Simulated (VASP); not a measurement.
Write the native input for VASP 6.6.1 that does the following.

```yaml
Task: single point
Functional: BLYP
Dispersion: D4
Potentials_or_basis: VASP PAW PBE potentials, release 64 (Ga_d, N_h)
Cutoff: 1330 eV
k_mesh: 10 × 10 × 5
Occupations: fermi-dirac, width 0.05 eV
Spin: no spin polarisation
Dipole_correction: no
Further_INCAR_settings: ALGO = Normal; EDIFF = 1e-06; NBANDS = 26
```

The structure of GaN lies in POSCAR:

```
GaN
1.0
    3.1815870669      0.0000000000      0.0000000000
   -1.5907935334      2.7553352243      0.0000000000
    0.0000000000      0.0000000000      5.1940421719
Ga N
2 2
Direct
    0.6666666667      0.3333333333      0.4994547767
    0.3333333333      0.6666666667     -0.0005452233
    0.6666666667      0.3333333333      0.8755452233
    0.3333333333      0.6666666667      0.3755452233
```

One way to write it, as run:

INCAR

```
SYSTEM = GaN
AGGAC = 1.0
AGGAX = 1.0
ALDAC = 0.0
ALDAX = 1.0
ALGO = Normal
EDIFF = 1E-6
ENCUT = 1330
GGA = B5
GGA_COMPAT = .False.
ISIF = 2
ISMEAR = -1
IVDW = 13
LASPH = .True.
LCHARG = .False.
LREAL = .False.
LWAVE = .False.
NBANDS = 26
NELM = 120
PREC = Accurate
SIGMA = 0.05
VDW_A1 = 0.44488865
VDW_A2 = 4.0933009
VDW_S6 = 1.0
VDW_S8 = 2.34076671
```

KPOINTS

```
k-points
0
Gamma
  10 10 5
  0 0 0
```

Potentials or basis: VASP PAW PBE potentials, release 64 (Ga_d, N_h).

Run with:

```bash
$ cat potpaw_PBE.64/Ga_d/POTCAR potpaw_PBE.64/N_h/POTCAR > POTCAR
$ mpirun -np 1 vasp_std > vasp.out
```

Results of the run:

```json
{
  "Pressure": "1.6 GPa",
  "Largest force": "0.003 eV/Å",
  "Band gap on the k mesh": "2.01 eV",
  "Dispersion energy per atom": "-0.767 eV"
}
```

Caveat: the PAW data sets were made with another functional, which shifts forces and pressure a little.

It took 3 min on 1 thread of AMD EPYC 7R13 Processor (Zen 3) (shared host), peak memory 0.39 GiB.
